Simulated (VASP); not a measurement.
A run of VASP 6.6.1 is set up as follows.

Contents of INCAR:

```
ALGO = Normal
EDIFF = 1E-6
ENCUT = 600
GGA = PE
GGA_COMPAT = False
ISIF = 2
ISMEAR = 0
LASPH = True
LCHARG = False
LREAL = False
LWAVE = False
NBANDS = 24
NELM = 120
PREC = Accurate
SIGMA = 0.2
```

File KPOINTS:

```
k-points
0
Gamma
  4 4 4
```

Contents of POSCAR:

```
Be3Se4
1.0
   -3.0847673253      3.0847673253      3.0847673253
    3.0847673253     -3.0847673253      3.0847673253
    3.0847673253      3.0847673253     -3.0847673253
Be Se
3 4
Direct
    0.0000000000      0.5000000000      0.5000000000
    0.5000000000      0.0000000000      0.5000000000
    0.5000000000      0.5000000000      0.0000000000
    0.5000000000      0.5000000000      0.5000000000
    0.0000000000      0.0000000000      0.5000000000
    0.0000000000      0.5000000000      0.0000000000
    0.5000000000      0.0000000000      0.0000000000
```

Potentials or basis: VASP PAW PBE potentials, release 64 (Be, Se).

Run with:

```console
$ cat potpaw_PBE.64/Be/POTCAR potpaw_PBE.64/Se/POTCAR > POTCAR
$ mpirun -np 1 vasp_std > vasp.out
```

(1) What does it give for the pressure?

(2) Estimate the band gap on the k mesh.

Results:

(1) -0.1 GPa.

(2) zero (bands 15 and 16 overlap by 3.18 eV).

Caveat: the k points lie up to 0.36 Å⁻¹ apart, too coarse for converged energies and pressures of a metal.

Run time: the PBE single point behind this (7 atoms in its input) needed 34 s on one MPI rank of Intel Xeon 8481C. The host was shared with other jobs.
